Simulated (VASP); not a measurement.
# ScHO2 (R-3m) in VASP: single point with LDA

Aim: the single point of ScHO2 with LDA.

Program: VASP 6.6.1. These are calculated values, not measurements. Logs are shortened: lines on timing, memory, paths and dates and some standing lists are left out, and cuts for length are marked.

## (1) The cell of the first run

Symmetry: R-3m, No. 166, trigonal system. The conventional cell has a = 3.233 Å, b = 3.233 Å, c = 13.593 Å, α = 90.00°, β = 90.00°, γ = 120.00°. Sc (site symmetry -3m) has 6 O at 2.14 Å within 2.8 Å. Within 1.6 Å of H (site symmetry -3m) lie 2 O at 1.22 Å. Within 1.6 Å of O (site symmetry 3m) lie 1 H at 1.22 Å.

## (2) Single point, LDA

INCAR reads:

```
SYSTEM = ScHO2
PREC = Accurate
ENCUT = 600
EDIFF = 1E-6
ISMEAR = 0
SIGMA = 0.05
LREAL = .False.
LASPH = .True.
NELM = 120
ALGO = Normal
ISIF = 2
LWAVE = .False.
LCHARG = .False.
GGA = CA
NBANDS = 20
GGA_COMPAT = .False.
```

KPOINTS reads:

```
Automatic mesh
0
Gamma
  9 9 9
  0 0 0
```

POSCAR reads:

```
ScHO2
1.0
    1.6165890435      0.9333381194      4.5309241552
   -1.6165890435      0.9333381194      4.5309241552
    0.0000000000     -1.8666762389      4.5309241552
Sc H O
1 1 2
Direct
    0.0000000000      0.0000000000      0.0000000000
    0.5000000000      0.5000000000      0.5000000000
    0.5897010000      0.5897010000      0.5897010000
    0.4102990000      0.4102990000      0.4102990000
```

Potentials or basis: VASP PAW LDA potentials, release 64 (Sc_sv, H, O).

On the command line:

```sh
$ cat potpaw_LDA.64/Sc_sv/POTCAR potpaw_LDA.64/H/POTCAR potpaw_LDA.64/O/POTCAR > POTCAR
$ mpirun -np 1 vasp_std > vasp.out
```

OUTCAR:

```text
SYSTEM = ScHO2
   PREC = Accurate
   ENCUT = 600
   EDIFF = 1E-6
   ISMEAR = 0
   LREAL = .False.
   LASPH = .True.
   NELM = 120
   ISIF = 2
   GGA = CA

 ion  position               nearest neighbor table
   1  0.000  0.000  0.000-   3 2.14   4 2.14   3 2.14   3 2.14   4 2.14   4 2.14
   2  0.500  0.500  0.500-   3 1.22   4 1.22
   3  0.590  0.590  0.590-   2 1.22   1 2.14   1 2.14   1 2.14
   4  0.410  0.410  0.410-   2 1.22   1 2.14   1 2.14   1 2.14

  LATTYP: Found a trigonal (rhomboedric) cell.
 ALAT       =     4.9003830341
 COS(alpha) =     0.7823447222

  Lattice vectors:

 A1 = (   1.6165890435,   0.9333381194,   4.5309241552)
 A2 = (  -1.6165890435,   0.9333381194,   4.5309241552)
 A3 = (   0.0000000000,  -1.8666762389,   4.5309241552)

Analysis of symmetry for initial positions (statically):
=====================================================================
 Subroutine PRICEL returns:
 Original cell was already a primitive cell.

 Routine SETGRP: Setting up the symmetry group for a
 trigonal (rhombohedral) supercell.

 Subroutine GETGRP returns: Found 12 space group operations
 (whereof 12 operations were pure point group operations)
 out of a pool of 12 trial point group operations.

The static configuration has the point symmetry D_3d.

Analysis of symmetry for dynamics (positions and initial velocities):
=====================================================================
 Subroutine PRICEL returns:
 Original cell was already a primitive cell.

 Routine SETGRP: Setting up the symmetry group for a
 trigonal (rhombohedral) supercell.

 Subroutine GETGRP returns: Found 12 space group operations
 (whereof 12 operations were pure point group operations)
 out of a pool of 12 trial point group operations.

The dynamic configuration has the point symmetry D_3d.

 Subroutine INISYM returns: Found 12 space group operations
 (whereof 12 operations are pure point group operations),
 and found     1 'primitive' translations

----------------------------------------------------------------------------------------

                                     Primitive cell

  volume of cell :      41.0182

  direct lattice vectors                    reciprocal lattice vectors
     1.616589044  0.933338119  4.530924155     0.309293201  0.178570513  0.073568509
[... 89 lines left out ...]
   NELM   =    120;   NELMIN=  2; NELMDL= -5     # of ELM steps
   EDIFF  = 0.1E-05   stopping-criterion for ELM
   LREAL  =      F    real-space projection
   EDIFFG = 0.1E-04   stopping-criterion for IOM
   NSW    =      0    number of steps for IOM
   IBRION =     -1    ionic relax: 0-MD 1-quasi-New 2-CG
   NFREE  =      0    steps in history (QN), initial steepest desc. (CG)
   ISIF   =      2    stress and relaxation
   ISYM   =      2    0-nonsym 1-usesym 2-fastsym
   POTIM  = 0.5000    time-step for ionic-motion
   TEBEG  =    0.0;   TEEND  =   0.0 temperature during run
   PSTRESS=    0.0 pullay stress
   NELECT =      24.0000    total number of electrons
   NUPDOWN=      -1.0000    fix difference up-down
   EMIN   =  10.00;   EMAX   =-10.00  energy-range for DOS
   EFERMI =   0.00;   METHOD = LEGACY
   ISMEAR =     0;   SIGMA  =   0.05  broadening in eV -4-tet -1-fermi 0-gaus
   EFERMI_NEDOS =   21; number of points for ismear=-14 and -15
   IALGO  =     38    algorithm
   IMIX   =      4    mixing-type and parameters
     AMIX     =   0.40;   BMIX     =  1.00
     AMIX_MAG =   1.60;   BMIX_MAG =  1.00
  volume/ion in A,a.u.               =      10.25        69.20
  Fermi-wavevector in a.u.,A,eV,Ry     =   1.369261  2.587529 25.509246  1.874877
  Thomas-Fermi vector in A             =   2.495152
   LORBIT       =      0    0 simple, 1 ext, 2 COOP (PROOUT), +10 PAW based schemes
   GGA     = CA    functional components
   LHFCALC =     F    Hartree Fock is set to
   AEXX    =    0.0000 exact exchange contribution
   IVDW    =     0    specifies the selected vdW correction
   LEPSILON=     F    determine dielectric tensor
   LRPA    =     F    only Hartree local field effects (RPA)
 non-spin polarized calculation
 Gauss-broadening in eV      SIGMA  =   0.05
  energy-cutoff  :      600.00
  volume of cell :       41.02
 maximum number of plane-waves:      1405
   NGX = 19   NGY = 19   NGZ = 19

 number of electron      24.0000004 magnetization

 Free energy of the ion-electron system (eV)
  ---------------------------------------------------
  ext. energy  EPLUGINS =         0.00000000
  ---------------------------------------------------
  free energy    TOTEN  =       -32.32727455 eV

  energy without entropy =      -32.32727455  energy(sigma->0) =      -32.32727455

 E-fermi :   1.3143     XC(G=0): -10.7248

 val. band max:        1.0693868250   @ k =  -0.1111   0.1111   0.0000
 cond. band min:       4.9327541546   @ k =   0.4444   0.4444  -0.0000
 fundamental gap:      3.8633673297
 Fermi energy:         1.3143070881

 k-point     1 :       0.0000    0.0000    0.0000
  band No.  band energies     occupation
      1     -45.6871      2.00000
      2     -24.7992      2.00000
      3     -24.4592      2.00000
      4     -24.4592      2.00000
      5     -16.2368      2.00000
      6     -13.9582      2.00000
[... 541 lines left out ...]
     19      12.5936      0.00000
     20      13.5808      0.00000

 [... further k-points ...]

------------------------ aborting loop because EDIFF is reached ----------------------------------------

  FORCE on cell =-STRESS in cart. coord.  units (eV):
  Direction    XX          YY          ZZ          XY          YZ          ZX
  --------------------------------------------------------------------------------------
  -------------------------------------------------------------------------------------
  Total       -2.3297322     -2.3297322     -2.1211604      0.0000000      0.0000000      0.0000000
  in kB      -90.9996890    -90.9996890    -82.8528439      0.0000000      0.0000000      0.0000000
  external PRESSURE =     -88.2840740 kB  Pullay stress =       0.0000000 kB

 VOLUME and BASIS-vectors are now :
 -----------------------------------------------------------------------------
  energy-cutoff  :      600.00
  volume of cell :       41.02
      direct lattice vectors                 reciprocal lattice vectors
     1.616589044  0.933338119  4.530924155     0.309293201  0.178570513  0.073568509
    -1.616589044  0.933338119  4.530924155    -0.309293201  0.178570513  0.073568509
     0.000000000 -1.866676239  4.530924155     0.000000000 -0.357141026  0.073568509

 POSITION                                       TOTAL-FORCE (eV/Angst)
 -----------------------------------------------------------------------------------
      0.00000      0.00000      0.00000         0.000000     -0.000000     -0.000000
      0.00000     -0.00000      6.79639         0.000000     -0.000000     -0.000000
      0.00000     -0.00000      8.01567         0.000000     -0.000000      0.377935
      0.00000     -0.00000      5.57710         0.000000      0.000000     -0.377935
 -----------------------------------------------------------------------------------
    total drift:                               -0.000000      0.000000     -0.000000

  FREE ENERGIE OF THE ION-ELECTRON SYSTEM (eV)
  ---------------------------------------------------
  free  energy   TOTEN  =       -32.3272745463 eV

  energy  without entropy=      -32.3272745463  energy(sigma->0) =      -32.32727455
```

OSZICAR:

```text
N       E                     dE             d eps       ncg     rms          rms(c)
DAV:   1     0.259459419177E+03    0.25946E+03   -0.12646E+04  3464   0.144E+03
DAV:   2    -0.112537583796E+02   -0.27071E+03   -0.25965E+03  3700   0.415E+02
DAV:   3    -0.375635787439E+02   -0.26310E+02   -0.25568E+02  4996   0.132E+02
DAV:   4    -0.382262232690E+02   -0.66264E+00   -0.66156E+00  4880   0.213E+01
DAV:   5    -0.382348095497E+02   -0.85863E-02   -0.85816E-02  4264   0.199E+00    0.160E+01
DAV:   6    -0.325800929915E+02    0.56547E+01   -0.21474E+01  5476   0.512E+01    0.662E+00
DAV:   7    -0.324253614761E+02    0.15473E+00   -0.10905E+00  4664   0.841E+00    0.410E+00
DAV:   8    -0.323403901700E+02    0.84971E-01   -0.37700E-01  5372   0.754E+00    0.118E+00
DAV:   9    -0.323291829100E+02    0.11207E-01   -0.20114E-02  5336   0.194E+00    0.366E-01
DAV:  10    -0.323272604034E+02    0.19225E-02   -0.93239E-03  5376   0.110E+00    0.639E-02
DAV:  11    -0.323272748549E+02   -0.14452E-04   -0.39559E-04  5208   0.209E-01    0.351E-02
DAV:  12    -0.323272824585E+02   -0.76035E-05   -0.16034E-04  4660   0.191E-01    0.239E-02
DAV:  13    -0.323272744988E+02    0.79597E-05   -0.27676E-05  4824   0.755E-02    0.259E-03
DAV:  14    -0.323272745463E+02   -0.47497E-07   -0.52030E-07  2780   0.793E-03
   1 F= -.32327275E+02 E0= -.32327275E+02  d E =-.893834E-14
```

Wall time 2.2 min (1 thread of Intel Xeon Platinum 8375C at 2.90GHz (Ice Lake), shared host); peak memory 0.25 GiB.

Results:

| Item | Value |
| --- | --- |
| Free energy | -32.3273 eV |
| Pressure | -8.8 GPa |
| Largest force | 0.378 eV/Å |
| Band gap on the k mesh | 3.86 eV (least direct gap 4.28 eV) |

Forces in eV/Å, atoms in the order of the input:
```
Sc   0.000  0.000  0.000
H    0.000  0.000  0.000
O    0.000  0.000  0.378
O    0.000  0.000 -0.378
```

Stress tensor (GPa, compression positive):
```
-9.10  0.00  0.00
 0.00 -9.10  0.00
 0.00  0.00 -8.29
```

Levels at points of the mesh, in eV from the valence-band top:
```csv
k point,band 8,band 9,band 10,band 11,band 12,band 13,band 14,band 15,band 16,band 17
"(0.00, 0.00, 0.00)",-2.26,-2.26,-0.56,-0.56,-0.16,4.47,4.68,4.68,5.94,7.76
```

Caveat: the cell stands under tension.
